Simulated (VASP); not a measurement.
A run of VASP 6.6.1 is set up as follows.

Contents of INCAR:

```
SYSTEM = Si16C17
PREC = Accurate ; ENCUT = 520
EDIFF = 1E-6 ; ISMEAR = 0
SIGMA = 0.02 ; LREAL = Auto
LASPH = .TRUE. ; NELM = 80
ALGO = Fast ; ISIF = 2
LWAVE = .FALSE. ; LCHARG = .TRUE.
GGA = PE ; LELF = .TRUE.
LVHAR = .TRUE. ; NBANDS = 88
```

Contents of KPOINTS:

```
regular mesh
0
G
  2 2 2
  0 0 0
```

Contents of POSCAR:

```
Si16C17
1.0
    6.1838730322      0.0000000000      0.0000000000
   -3.0919365161      5.3553911397      0.0000000000
    0.0000000000      0.0000000000     10.1485845858
Si C
16 17
Direct
    0.1655184830      0.3338196881      0.2501660186
    0.1671752345      0.3321664008      0.7507806567
    0.1718129022      0.8384086023      0.2517272215
    0.1704487422      0.8342122701      0.7430061735
    0.6608939772      0.3276352659      0.2517944230
    0.6651130063      0.3289037073      0.7429936595
    0.6422234843      0.8571894900      0.2664401107
    0.6681758176      0.8311863473      0.7469465260
    0.3313871037      0.1679005280      0.4980445260
    0.3354654852      0.1639334975      0.9954279747
    0.3273056232      0.6656570747      0.5040192508
    0.3393142559      0.6664364762      0.9986976917
    0.8336443449      0.1719730597      0.5040277249
    0.8329535015      0.1600824249      0.9986959181
    0.8279939098      0.6712994264      0.4905185504
    0.8451141207      0.6542603348      0.9733936705
    0.1649122918      0.3343770704      0.4373339910
    0.1680458922      0.3313251924      0.9389597061
    0.1675699153      0.8343334564      0.4384415346
    0.1806229878      0.8363191190      0.9276047236
    0.6649547153      0.3316922992      0.4384949411
    0.6630712128      0.3187666326      0.9276002895
    0.6547060708      0.8445633348      0.4494517399
    0.6728590946      0.8265218888      0.9370036698
    0.3319144265      0.1674017782      0.1847228039
    0.3323324865      0.1669810807      0.6837401749
    0.3333730307      0.6680109644      0.1881254459
    0.3324263974      0.6623394832      0.6890199260
    0.8313320886      0.1660859080      0.1881316536
    0.8369852500      0.1668968665      0.6890246557
    0.8017467248      0.6973283375      0.2452113375
    0.8341064780      0.6652470206      0.6832832639
   -0.1126433487     -0.3878181716      0.1455454194
```

Potentials or basis: VASP PAW PBE potentials, release 64 (Si, C).

Command:

```console
$ cat potpaw_PBE.64/Si/POTCAR potpaw_PBE.64/C/POTCAR > POTCAR
$ mpirun -np 1 vasp_std > vasp.out
```

Question: Estimate the band gap on the k mesh.

Answer: Zero (bands 66 and 67 overlap by 1.17 eV).

Question: Predict the largest force.

Answer: 0.085 eV/Å.

Stress tensor (GPa, compression positive):
```
 8.29 -2.55 -2.07
-2.55  5.33  1.19
-2.07  1.19  6.88
```

Caveat: the k points lie up to 0.59 Å⁻¹ apart, too coarse for converged energies and pressures of a metal.

The PBE single point behind this (33 atoms in its input) needed 9.1 min of wall time on one MPI rank of virtual AMD Turin. The host was shared with other jobs.
